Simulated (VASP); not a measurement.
# PtS2 in VASP: single point with revPBE+D3(BJ)

Aim: the single point of PtS2 with revPBE+D3(BJ).

Program: VASP 6.6.1. These are calculated values, not measurements. Logs are shortened: lines on timing, memory, paths and dates and some standing lists are left out, and cuts for length are marked.

### 1 The cell of the first run

The cell holds a sheet with vacuum, 3 atoms: a = 3.524 Å, b = 3.524 Å, c = 28.720 Å, α = 90.00°, β = 90.00°, γ = 120.00°.

### 2 Single point, revPBE+D3(BJ)

File INCAR:

```
  PREC = Accurate
  ENCUT = 400
  EDIFF = 1E-6
  ISMEAR = 0
  SIGMA = 0.03
  LREAL = False
  LASPH = True
  NELM = 120
  ALGO = Normal
  ISIF = 2
  LWAVE = False
  LCHARG = False
  LDIPOL = True
  IDIPOL = 3
  DIPOL = 0.5 0.5 0.287
  GGA = RE
  IVDW = 12
  NBANDS = 18
  GGA_COMPAT = False
  NELMDL = -8
```

File KPOINTS:

```
Automatic mesh
0
Gamma
  12 12 1
```

File POSCAR:

```
PtS2
1.0
    3.5244169708      0.0000000000      0.0000000000
   -1.7622084854      3.0522346302      0.0000000000
    0.0000000000      0.0000000000     28.7200000024
S Pt
2 1
Direct
    0.3333333333      0.6666666667      0.2428629201
    0.6666666667      0.3333333333      0.3302568570
    0.0000000000      0.0000000000      0.2865598886
```

Potentials or basis: VASP PAW PBE potentials, release 64 (S, Pt).

Started as:

```
cat potpaw_PBE.64/S/POTCAR potpaw_PBE.64/Pt/POTCAR > POTCAR
mpirun -np 1 vasp_std > vasp.out
```

OUTCAR:

```text
PREC = Accurate
   ENCUT = 400
   EDIFF = 1E-6
   ISMEAR = 0
   LREAL = False
   LASPH = True
   NELM = 120
   ISIF = 2
   GGA = RE
   IVDW = 12
   NELMDL = -8
 IVDW          = 12

 ion  position               nearest neighbor table
   1  0.333  0.667  0.243-   3 2.39   3 2.39   3 2.39
   2  0.667  0.333  0.330-   3 2.39   3 2.39   3 2.39
   3  0.000  0.000  0.287-   2 2.39   2 2.39   2 2.39   1 2.39   1 2.39   1 2.39

  LATTYP: Found a hexagonal cell.
 ALAT       =     3.5244169708
 C/A-ratio  =     8.1488655401

  Lattice vectors:

 A1 = (   3.5244169708,   0.0000000000,   0.0000000000)
 A2 = (  -1.7622084854,   3.0522346302,   0.0000000000)
 A3 = (   0.0000000000,   0.0000000000,  28.7200000024)

Analysis of symmetry for initial positions (statically):
=====================================================================
 Subroutine PRICEL returns:
 Original cell was already a primitive cell.

 Routine SETGRP: Setting up the symmetry group for a
 hexagonal supercell.

 Subroutine GETGRP returns: Found 12 space group operations
 (whereof  6 operations were pure point group operations)
 out of a pool of 24 trial point group operations.

The static configuration has the point symmetry C_3v.
 The point group associated with its full space group is D_3d.

Analysis of symmetry for dynamics (positions and initial velocities):
=====================================================================
 Subroutine PRICEL returns:
 Original cell was already a primitive cell.

 Routine SETGRP: Setting up the symmetry group for a
 hexagonal supercell.

 Subroutine GETGRP returns: Found 12 space group operations
 (whereof  6 operations were pure point group operations)
 out of a pool of 24 trial point group operations.

The dynamic configuration has the point symmetry C_3v.
 The point group associated with its full space group is D_3d.

 Subroutine INISYM returns: Found 12 space group operations
 (whereof  6 operations are pure point group operations),
 and found     1 'primitive' translations

----------------------------------------------------------------------------------------

                                     Primitive cell

  volume of cell :     308.9510

  direct lattice vectors                    reciprocal lattice vectors
     3.524416971  0.000000000  0.000000000     0.283734873  0.163814405  0.000000000
    -1.762208485  3.052234630  0.000000000     0.000000000  0.327628810  0.000000000
     0.000000000  0.000000000 28.720000002     0.000000000  0.000000000  0.034818942

  length of vectors
     3.524416971  3.524416971 28.720000002     0.327628810  0.327628810  0.034818942

  position of ions in fractional coordinates (direct lattice)
     0.333333333  0.666666667  0.242862920
     0.666666667  0.333333333  0.330256857
     0.000000000  0.000000000  0.286559889

  ion indices of the primitive-cell ions
   primitive index   ion index
                 1           1
                 2           2
                 3           3

----------------------------------------------------------------------------------------

 KPOINTS: Automatic mesh

Automatic generation of k-mesh.
 Grid dimensions read from file:
 generate k-points for:   12   12    1

 Generating k-lattice:

  Cartesian coordinates                     Fractional coordinates (reciprocal lattice)
     0.023644573  0.013651200  0.000000000     0.083333333  0.000000000  0.000000000
     0.000000000  0.027302401  0.000000000     0.000000000  0.083333333  0.000000000
     0.000000000  0.000000000  0.034818942     0.000000000  0.000000000  1.000000000

  Length of vectors
     0.027302401  0.027302401  0.034818942

  Shift w.r.t. Gamma in fractional coordinates (k-lattice)
     0.000000000  0.000000000  0.000000000

 Subroutine IBZKPT returns following result:
 ===========================================

 Found     19 irreducible k-points:

 Following reciprocal coordinates:
            Coordinates               Weight
  0.000000  0.000000  0.000000      1.000000
  0.083333 -0.000000  0.000000      6.000000
  0.166667 -0.000000  0.000000      6.000000
  0.250000 -0.000000  0.000000      6.000000
  0.333333  0.000000  0.000000      6.000000
  0.416667 -0.000000  0.000000      6.000000
[... 11 lines left out ...]
  0.333333  0.250000  0.000000     12.000000
  0.333333  0.333333  0.000000      2.000000
   k-points           NKPTS =     19   k-points in BZ     NKDIM =     19   number of bands    NBANDS=     18
   number of dos      NEDOS =    301   number of ions     NIONS =      3
   total plane-waves  NPLWV = 110592
   dimension x,y,z NGX =    24 NGY =   24 NGZ =  192
   dimension x,y,z NGXF=    48 NGYF=   48 NGZF=  384
   ions per type =               2   1
   NGX,Y,Z   is equivalent  to a cutoff of  11.32, 11.32, 11.11 a.u.
   NGXF,Y,Z  is equivalent  to a cutoff of  22.64, 22.64, 22.23 a.u.
 SYSTEM =  unknown system
   PREC   = accura    normal or accurate (medium, high low for compatibility)
   ISTART =      0    job   : 0-new  1-cont  2-samecut
   ICHARG =      2    charge: 1-file 2-atom 10-const
   ISPIN  =      1    spin polarized calculation?
   LNONCOLLINEAR =      F non collinear calculations
   LSORBIT =      F    spin-orbit coupling
   LASPH  =      T    aspherical Exc in radial PAW
   ENCUT  =  400.0 eV  29.40 Ry    5.42 a.u.   5.75  5.75 46.84*2*pi/ulx,y,z
   NELM   =    120;   NELMIN=  2; NELMDL= -8     # of ELM steps
   EDIFF  = 0.1E-05   stopping-criterion for ELM
   LREAL  =      F    real-space projection
   EDIFFG = 0.1E-04   stopping-criterion for IOM
   NSW    =      0    number of steps for IOM
   IBRION =     -1    ionic relax: 0-MD 1-quasi-New 2-CG
   NFREE  =      0    steps in history (QN), initial steepest desc. (CG)
   ISIF   =      2    stress and relaxation
   ISYM   =      2    0-nonsym 1-usesym 2-fastsym
   POTIM  = 0.5000    time-step for ionic-motion
   TEBEG  =    0.0;   TEEND  =   0.0 temperature during run
   PSTRESS=    0.0 pullay stress
   NELECT =      22.0000    total number of electrons
   NUPDOWN=      -1.0000    fix difference up-down
   EMIN   =  10.00;   EMAX   =-10.00  energy-range for DOS
   EFERMI =   0.00;   METHOD = LEGACY
   ISMEAR =     0;   SIGMA  =   0.03  broadening in eV -4-tet -1-fermi 0-gaus
   EFERMI_NEDOS =   21; number of points for ismear=-14 and -15
   IALGO  =     38    algorithm
   IMIX   =      4    mixing-type and parameters
     AMIX     =   0.40;   BMIX     =  1.00
     AMIX_MAG =   1.60;   BMIX_MAG =  1.00
  volume/ion in A,a.u.               =     102.98       694.97
  Fermi-wavevector in a.u.,A,eV,Ry     =   0.678556  1.282285  6.264647  0.460439
  Thomas-Fermi vector in A             =   1.756495
   LORBIT       =      0    0 simple, 1 ext, 2 COOP (PROOUT), +10 PAW based schemes
   GGA     = RE    functional components
   LHFCALC =     F    Hartree Fock is set to
   AEXX    =    0.0000 exact exchange contribution
   IVDW    =    12    specifies the selected vdW correction
   LEPSILON=     F    determine dielectric tensor
   LRPA    =     F    only Hartree local field effects (RPA)
 non-spin polarized calculation
 Gauss-broadening in eV      SIGMA  =   0.03
  energy-cutoff  :      400.00
  volume of cell :      308.95
 maximum number of plane-waves:      5664
 NGX is ok and might be reduce to    24

 dipolmoment           0.000000      0.000000     -0.000000 electrons x Angstroem

 number of electron      21.9999997 magnetization

 dipolmoment           0.000000      0.000000      0.000000 electrons x Angstroem

 Free energy of the ion-electron system (eV)
  ---------------------------------------------------
  ext. energy  EPLUGINS =         0.00000000
  ---------------------------------------------------
  free energy    TOTEN  =       -14.41330790 eV

  energy without entropy =      -14.41330790  energy(sigma->0) =      -14.41330790

 E-fermi :  -3.9317     XC(G=0):  -2.3223

 val. band max:       -4.0835358873   @ k =   0.0833   0.0833   0.0000
 cond. band min:      -2.2154384166   @ k =   0.2500  -0.0000   0.0000
 fundamental gap:      1.8680974708
 Fermi energy:        -3.9316989225

 k-point     1 :       0.0000    0.0000    0.0000
  band No.  band energies     occupation
      1     -18.1124      2.00000
      2     -15.9523      2.00000
      3      -9.5820      2.00000
      4      -9.5820      2.00000
      5      -9.3909      2.00000
      6      -6.9539      2.00000
[... 10 lines left out ...]
     17       2.1871      0.00000
     18       2.6008      0.00000

 k-point     2 :       0.0833   -0.0000    0.0000
  band No.  band energies     occupation
      1     -18.0242      2.00000
      2     -15.9686      2.00000
      3      -9.5817      2.00000
      4      -9.5280      2.00000
      5      -9.3079      2.00000
      6      -7.0876      2.00000
[... 10 lines left out ...]
     17       2.5108      0.00000
     18       2.7761      0.00000

 k-point     3 :       0.1667   -0.0000    0.0000
  band No.  band energies     occupation
      1     -17.7703      2.00000
      2     -16.0135      2.00000
      3      -9.5591      2.00000
      4      -9.3852      2.00000
      5      -9.0707      2.00000
      6      -7.5338      2.00000
[... 10 lines left out ...]
     17       2.9619      0.00000
     18       3.0357      0.00000

 k-point     4 :       0.2500   -0.0000    0.0000
  band No.  band energies     occupation
      1     -17.3877      2.00000
      2     -16.0742      2.00000
      3      -9.5037      2.00000
      4      -9.2146      2.00000
      5      -8.7753      2.00000
      6      -8.1590      2.00000
[... 270 lines left out ...]
      4      -9.1912      2.00000
      5      -8.6128      2.00000
      6      -7.8588      2.00000
[... 10 lines left out ...]
     17       5.2225      0.00000
     18       5.2279      0.00000

 k-point    18 :       0.3333    0.2500    0.0000
  band No.  band energies     occupation
      1     -16.2653      2.00000
      2     -16.1737      2.00000
      3      -9.7733      2.00000
      4      -9.2275      2.00000
      5      -8.7370      2.00000
      6      -7.6610      2.00000
[... 10 lines left out ...]
     17       5.3990      0.00000
     18       5.8364      0.00000

 k-point    19 :       0.3333    0.3333    0.0000
  band No.  band energies     occupation
      1     -16.1843      2.00000
      2     -16.1843      2.00000
      3      -9.4203      2.00000
      4      -9.2447      2.00000
      5      -9.2447      2.00000
      6      -7.5540      2.00000
[... 10 lines left out ...]
     17       5.5016      0.00000
     18       5.6277      0.00000

------------------------ aborting loop because EDIFF is reached ----------------------------------------

 vacuum level on the upper side and lower side of the slab       (xc-potential included)        -0.011        -0.011

 Edisp (eV)   -1.71030

 E8    (eV) :    -1.1980

  FORCE on cell =-STRESS in cart. coord.  units (eV):
  Direction    XX          YY          ZZ          XY          YZ          ZX
  --------------------------------------------------------------------------------------
  -------------------------------------------------------------------------------------
  Total      -0.21128    -0.21128    -0.14726     0.00000     0.00000     0.00000
  in kB      -1.09565    -1.09565    -0.76366     0.00000     0.00000     0.00000
  external pressure =       -0.98 kB  Pullay stress =        0.00 kB

 VOLUME and BASIS-vectors are now :
 -----------------------------------------------------------------------------
  energy-cutoff  :      400.00
  volume of cell :      308.95
      direct lattice vectors                 reciprocal lattice vectors
     3.524416971  0.000000000  0.000000000     0.283734873  0.163814405  0.000000000
    -1.762208485  3.052234630  0.000000000     0.000000000  0.327628810  0.000000000
     0.000000000  0.000000000 28.720000002     0.000000000  0.000000000  0.034818942

 POSITION                                       TOTAL-FORCE (eV/Angst)
 -----------------------------------------------------------------------------------
     -0.00000      2.03482      6.97502         0.000000      0.000000      0.047416
      1.76221      1.01741      9.48498         0.000000      0.000000     -0.047416
      0.00000      0.00000      8.23000        -0.000000      0.000000      0.000000
 -----------------------------------------------------------------------------------
    total drift:                                0.000000      0.000000      0.000020

  FREE ENERGIE OF THE ION-ELECTRON SYSTEM (eV)
  ---------------------------------------------------
  free  energy   TOTEN  =       -16.1236097444 eV

  energy  without entropy=      -16.1236097444  energy(sigma->0) =      -16.12360974

 vacuum level on the upper side and lower side of the slab         2.147         2.147
```

Run time: 2.3 min. Hardware: 1 thread of Intel Xeon 8481C, shared host; peak memory 0.35 GiB.

What came out:

| Property | Result |
| --- | --- |
| Free energy | -16.1236 eV |
| Largest force | 0.047 eV/Å |
| Band gap on the k mesh | 1.87 eV (least direct gap 2.03 eV) |
| Dispersion energy per atom | -0.570 eV |

Forces in eV/Å, atoms in the order of the input:
```
S    0.000  0.000  0.047
S    0.000  0.000 -0.047
Pt   0.000  0.000  0.000
```

Caveat: the PAW data sets were made with another functional, which shifts forces and pressure a little; spin-orbit coupling is left out, which moves the levels of the heavy elements.
